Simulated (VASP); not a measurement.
# Na (Im-3m) in VASP: single point with r2SCAN

Aim: the single point of Na with r2SCAN.

All numbers are computed with VASP 6.6.1; they aren't measurements. Logs are shortened: lines on timing, memory, paths and dates and some standing lists are left out, and cuts for length are marked.

**1. The cell of the first run**

It takes space group Im-3m (No. 229, cubic). Conventional cell: a = 4.220 Å, b = 4.220 Å, c = 4.220 Å, α = 90.00°, β = 90.00°, γ = 90.00°. Within 4.8 Å of Na (site symmetry m-3m) lie 14 Na at 3.65 to 4.22 Å.

**2. Single point, r2SCAN**

POSCAR reads:

```
Na
1.0
   -2.1100043188      2.1100043188      2.1100043188
    2.1100043188     -2.1100043188      2.1100043188
    2.1100043188      2.1100043188     -2.1100043188
Na
1
Direct
    0.0000000000      0.0000000000      0.0000000000
```

INCAR.step1 reads:

```
ALGO     = Normal         # electronic algorithm
EDIFF    = 1E-5           # SCF threshold, eV
ENCUT    = 550            # plane-wave cutoff, eV
GGA      = PE             # functional
GGA_COMPAT= F            
ISMEAR   = -1             # smearing method
LASPH    = T              # aspherical terms in the spheres
LCHARG   = F              # write CHGCAR
LREAL    = F              # projectors in reciprocal space
LWAVE    = T              # write WAVECAR
NBANDS   = 10             # bands
NELM     = 120            # most SCF steps
PREC     = Accurate       # precision mode
SIGMA    = 0.05           # smearing width, eV
```

INCAR.step2 reads:

```
ALGO     = Normal         # electronic algorithm
EDIFF    = 1E-6           # SCF threshold, eV
ENCUT    = 550            # plane-wave cutoff, eV
GGA_COMPAT= F            
ISIF     = 2              # what is computed and relaxed
ISMEAR   = -1             # smearing method
ISTART   = 1            
LASPH    = T              # aspherical terms in the spheres
LCHARG   = F              # write CHGCAR
LMIXTAU  = T            
LREAL    = F              # projectors in reciprocal space
LWAVE    = F              # write WAVECAR
METAGGA  = R2SCAN         # meta-GGA
NBANDS   = 10             # bands
NELM     = 120            # most SCF steps
PREC     = Accurate       # precision mode
SIGMA    = 0.05           # smearing width, eV
```

KPOINTS reads:

```
k-points
0
Gamma
  7 7 7
```

Potentials or basis: VASP PAW PBE potentials, release 64 (Na_pv).

Launch:

```console
$ cat potpaw_PBE.64/Na_pv/POTCAR > POTCAR
$ cp INCAR.step1 INCAR
$ mpirun -np 1 vasp_std > vasp.out
$ cp INCAR.step2 INCAR
$ mpirun -np 1 vasp_std > vasp.out
```

OUTCAR:

```text
EDIFF = 1E-6
   ENCUT = 550
   ISIF = 2
   ISMEAR = -1
   ISTART = 1
   LASPH = T
   LREAL = F
   METAGGA = R2SCAN
   NELM = 120
   PREC = Accurate

 ion  position               nearest neighbor table
   1  0.000  0.000  0.000-

  LATTYP: Found a body centered cubic cell.
 ALAT       =     4.2200086376

  Lattice vectors:

 A1 = (  -2.1100043188,   2.1100043188,   2.1100043188)
 A2 = (   2.1100043188,  -2.1100043188,   2.1100043188)
 A3 = (   2.1100043188,   2.1100043188,  -2.1100043188)

Analysis of symmetry for initial positions (statically):
=====================================================================
 Subroutine PRICEL returns:
 Original cell was already a primitive cell.

 Routine SETGRP: Setting up the symmetry group for a
 body centered cubic supercell.

 Subroutine GETGRP returns: Found 48 space group operations
 (whereof 48 operations were pure point group operations)
 out of a pool of 48 trial point group operations.

The static configuration has the point symmetry O_h .

Analysis of symmetry for dynamics (positions and initial velocities):
=====================================================================
 Subroutine PRICEL returns:
 Original cell was already a primitive cell.

 Routine SETGRP: Setting up the symmetry group for a
 body centered cubic supercell.

 Subroutine GETGRP returns: Found 48 space group operations
 (whereof 48 operations were pure point group operations)
 out of a pool of 48 trial point group operations.

The dynamic configuration has the point symmetry O_h .

 Subroutine INISYM returns: Found 48 space group operations
 (whereof 48 operations are pure point group operations),
 and found     1 'primitive' translations

----------------------------------------------------------------------------------------

                                     Primitive cell

  volume of cell :      37.5760

  direct lattice vectors                    reciprocal lattice vectors
    -2.110004319  2.110004319  2.110004319     0.000000000  0.236966340  0.236966340
     2.110004319 -2.110004319  2.110004319     0.236966340  0.000000000  0.236966340
     2.110004319  2.110004319 -2.110004319     0.236966340  0.236966340  0.000000000

  length of vectors
     3.654634684  3.654634684  3.654634684     0.335121011  0.335121011  0.335121011

  position of ions in fractional coordinates (direct lattice)
     0.000000000  0.000000000  0.000000000

  ion indices of the primitive-cell ions
   primitive index   ion index
                 1           1

----------------------------------------------------------------------------------------

 KPOINTS: k-points

Automatic generation of k-mesh.
 Grid dimensions read from file:
 generate k-points for:    7    7    7

 Generating k-lattice:

  Cartesian coordinates                     Fractional coordinates (reciprocal lattice)
     0.000000000  0.033852334  0.033852334     0.142857143  0.000000000  0.000000000
     0.033852334  0.000000000  0.033852334     0.000000000  0.142857143  0.000000000
     0.033852334  0.033852334  0.000000000     0.000000000  0.000000000  0.142857143

  Length of vectors
     0.047874430  0.047874430  0.047874430

  Shift w.r.t. Gamma in fractional coordinates (k-lattice)
     0.000000000  0.000000000  0.000000000

 Subroutine IBZKPT returns following result:
 ===========================================

 Found     20 irreducible k-points:

 Following reciprocal coordinates:
            Coordinates               Weight
  0.000000  0.000000  0.000000      1.000000
  0.142857  0.000000  0.000000     12.000000
  0.285714  0.000000  0.000000     12.000000
  0.428571  0.000000  0.000000     12.000000
  0.142857  0.142857  0.000000     24.000000
  0.285714  0.142857  0.000000     48.000000
[... 12 lines left out ...]
 -0.428571 -0.428571  0.285714      8.000000
 -0.428571  0.428571  0.428571      6.000000
   k-points           NKPTS =     20   k-points in BZ     NKDIM =     20   number of bands    NBANDS=     10
   number of dos      NEDOS =    301   number of ions     NIONS =      1
   total plane-waves  NPLWV =  21952
   dimension x,y,z NGX =    28 NGY =   28 NGZ =   28
   dimension x,y,z NGXF=    56 NGYF=   56 NGZF=   56
   ions per type =               1
   NGX,Y,Z   is equivalent  to a cutoff of  12.74, 12.74, 12.74 a.u.
   NGXF,Y,Z  is equivalent  to a cutoff of  25.47, 25.47, 25.47 a.u.
 SYSTEM =  unknown system
   PREC   = accura    normal or accurate (medium, high low for compatibility)
   ISTART =      1    job   : 0-new  1-cont  2-samecut
   ICHARG =      0    charge: 1-file 2-atom 10-const
   ISPIN  =      1    spin polarized calculation?
   LNONCOLLINEAR =      F non collinear calculations
   LSORBIT =      F    spin-orbit coupling
   LASPH  =      T    aspherical Exc in radial PAW
   ENCUT  =  550.0 eV  40.42 Ry    6.36 a.u.   6.99  6.99  6.99*2*pi/ulx,y,z
   NELM   =    120;   NELMIN=  2; NELMDL=  0     # of ELM steps
   EDIFF  = 0.1E-05   stopping-criterion for ELM
   LREAL  =      F    real-space projection
   EDIFFG = 0.1E-04   stopping-criterion for IOM
   NSW    =      0    number of steps for IOM
   IBRION =     -1    ionic relax: 0-MD 1-quasi-New 2-CG
   NFREE  =      0    steps in history (QN), initial steepest desc. (CG)
   ISIF   =      2    stress and relaxation
   ISYM   =      2    0-nonsym 1-usesym 2-fastsym
   POTIM  = 0.5000    time-step for ionic-motion
   TEBEG  =    0.0;   TEEND  =   0.0 temperature during run
   PSTRESS=    0.0 pullay stress
   NELECT =       7.0000    total number of electrons
   NUPDOWN=      -1.0000    fix difference up-down
   EMIN   =  10.00;   EMAX   =-10.00  energy-range for DOS
   EFERMI =   0.00;   METHOD = LEGACY
   ISMEAR =    -1;   SIGMA  =   0.05  broadening in eV -4-tet -1-fermi 0-gaus
   EFERMI_NEDOS =   21; number of points for ismear=-14 and -15
   IALGO  =     38    algorithm
   IMIX   =      4    mixing-type and parameters
     AMIX     =   0.40;   BMIX     =  1.00
     AMIX_MAG =   1.60;   BMIX_MAG =  1.00
  volume/ion in A,a.u.               =      37.58       253.58
  Fermi-wavevector in a.u.,A,eV,Ry     =   0.934984  1.766864 11.894146  0.874195
  Thomas-Fermi vector in A             =   2.061845
   LORBIT       =      0    0 simple, 1 ext, 2 COOP (PROOUT), +10 PAW based schemes
   METAGGA = R2SCAN    functional components
   LHFCALC =     F    Hartree Fock is set to
   AEXX    =    0.0000 exact exchange contribution
   IVDW    =     0    specifies the selected vdW correction
   LEPSILON=     F    determine dielectric tensor
   LRPA    =     F    only Hartree local field effects (RPA)
 non-spin polarized calculation
  energy-cutoff  :      550.00
  volume of cell :       37.58
 maximum number of plane-waves:      1115
   NGX = 13   NGY = 13   NGZ = 13

 number of electron       7.0000010 magnetization

 Free energy of the ion-electron system (eV)
  ---------------------------------------------------
  ext. energy  EPLUGINS =         0.00000000
  ---------------------------------------------------
  free energy    TOTEN  =        -3.55841673 eV

  energy without entropy =       -3.55365275  energy(sigma->0) =       -3.55603474

 E-fermi :   0.2511     XC(G=0):  -6.8797

 val. band max:        0.1697941748   @ k =  -0.2857   0.4286   0.1429
 cond. band min:       0.5156494538   @ k =  -0.4286   0.4286   0.1429
 fundamental gap:      0.3458552790
 Fermi energy:         0.2510509179

 k-point     1 :       0.0000    0.0000    0.0000
  band No.  band energies     occupation
      1     -25.7131      2.00000
      2     -25.7131      2.00000
      3     -25.7131      2.00000
      4      -3.1497      2.00000
      5      12.6386      0.00000
      6      12.6386      0.00000
      7      12.6387      0.00000
      8      13.8412      0.00000
      9      13.8412      0.00000
     10      14.4509      0.00000

 k-point     2 :       0.1429    0.0000    0.0000
  band No.  band energies     occupation
      1     -25.7197      2.00000
      2     -25.7153      2.00000
      3     -25.7131      2.00000
      4      -2.7701      2.00000
      5       9.5173      0.00000
      6      11.1546      0.00000
      7      11.8084      0.00000
      8      12.2525      0.00000
      9      13.0248      0.00000
     10      15.0671      0.00000

 k-point     3 :       0.2857    0.0000    0.0000
  band No.  band energies     occupation
      1     -25.7343      2.00000
      2     -25.7202      2.00000
      3     -25.7131      2.00000
      4      -1.6475      2.00000
      5       5.8454      0.00000
      6       9.7346      0.00000
      7      10.8260      0.00000
      8      10.9750      0.00000
      9      12.2213      0.00000
     10      15.8889      0.00000

 k-point     4 :       0.4286    0.0000    0.0000
  band No.  band energies     occupation
      1     -25.7459      2.00000
      2     -25.7241      2.00000
      3     -25.7131      2.00000
      4       0.1600      1.72144
      5       2.7565      0.00000
      6       9.0076      0.00000
      7      10.3061      0.00000
      8      10.3355      0.00000
      9      11.5976      0.00000
     10      17.1083      0.00000
[... 170 lines left out ...]
 k-point    18 :      -0.4286    0.4286    0.2857
  band No.  band energies     occupation
      1     -25.7404      2.00000
      2     -25.7322      2.00000
      3     -25.7285      2.00000
      4       1.5693      0.00000
      5       4.0717      0.00000
      6       6.3530      0.00000
      7       7.0134      0.00000
      8       9.4042      0.00000
      9      12.3064      0.00000
     10      15.6110      0.00000

 k-point    19 :      -0.4286   -0.4286    0.2857
  band No.  band energies     occupation
      1     -25.7383      2.00000
      2     -25.7383      2.00000
      3     -25.7296      2.00000
      4       3.3466      0.00000
      5       3.3467      0.00000
      6       4.6684      0.00000
      7       8.2616      0.00000
      8       8.2616      0.00000
      9      10.8762      0.00000
     10      15.9368      0.00000

 k-point    20 :      -0.4286    0.4286    0.4286
  band No.  band energies     occupation
      1     -25.7377      2.00000
      2     -25.7366      2.00000
      3     -25.7366      2.00000
      4       3.2614      0.00000
      5       5.1760      0.00000
      6       5.7197      0.00000
      7       5.7198      0.00000
      8       6.9877      0.00000
      9       9.9039      0.00000
     10      19.1022      0.00000

------------------------ aborting loop because EDIFF is reached ----------------------------------------

  FORCE on cell =-STRESS in cart. coord.  units (eV):
  Direction    XX          YY          ZZ          XY          YZ          ZX
  --------------------------------------------------------------------------------------
  -------------------------------------------------------------------------------------
  Total        0.0229112      0.0229112      0.0229112     -0.0000000     -0.0000000     -0.0000000
  in kB        0.9768973      0.9768973      0.9768973     -0.0000000     -0.0000000     -0.0000000
  external PRESSURE =       0.9768973 kB  Pullay stress =       0.0000000 kB

 VOLUME and BASIS-vectors are now :
 -----------------------------------------------------------------------------
  energy-cutoff  :      550.00
  volume of cell :       37.58
      direct lattice vectors                 reciprocal lattice vectors
    -2.110004319  2.110004319  2.110004319     0.000000000  0.236966340  0.236966340
     2.110004319 -2.110004319  2.110004319     0.236966340  0.000000000  0.236966340
     2.110004319  2.110004319 -2.110004319     0.236966340  0.236966340  0.000000000

 POSITION                                       TOTAL-FORCE (eV/Angst)
 -----------------------------------------------------------------------------------
      0.00000      0.00000      0.00000         0.000000     -0.000000      0.000000
 -----------------------------------------------------------------------------------
    total drift:                               -0.000000     -0.000000     -0.000000

  FREE ENERGIE OF THE ION-ELECTRON SYSTEM (eV)
  ---------------------------------------------------
  free  energy   TOTEN  =        -3.5584167346 eV

  energy  without entropy=       -3.5536527538  energy(sigma->0) =       -3.55603474
```

Run time: 21 s. Hardware: 1 thread of Intel Xeon (Emerald Rapids), shared host; peak memory 0.15 GiB.

What came out:

* Free energy: -3.5584 eV
* Pressure: 0.1 GPa
* Band gap on the k mesh: zero (an odd number of electrons rules out a gap without spin polarisation)

Levels at points of the mesh, in eV from the Fermi level:
| k point | band 2 | band 3 | band 4 | band 5 | band 6 | band 7 |
| --- | --- | --- | --- | --- | --- | --- |
| (0.00, 0.00, 0.00) | -25.96 | -25.96 | -3.40 | 12.39 | 12.39 | 12.39 |

Caveat: the PAW data sets were made with another functional, which shifts forces and pressure a little.

The gap in the log of VASP goes by the Fermi energy; the results here count the filled bands.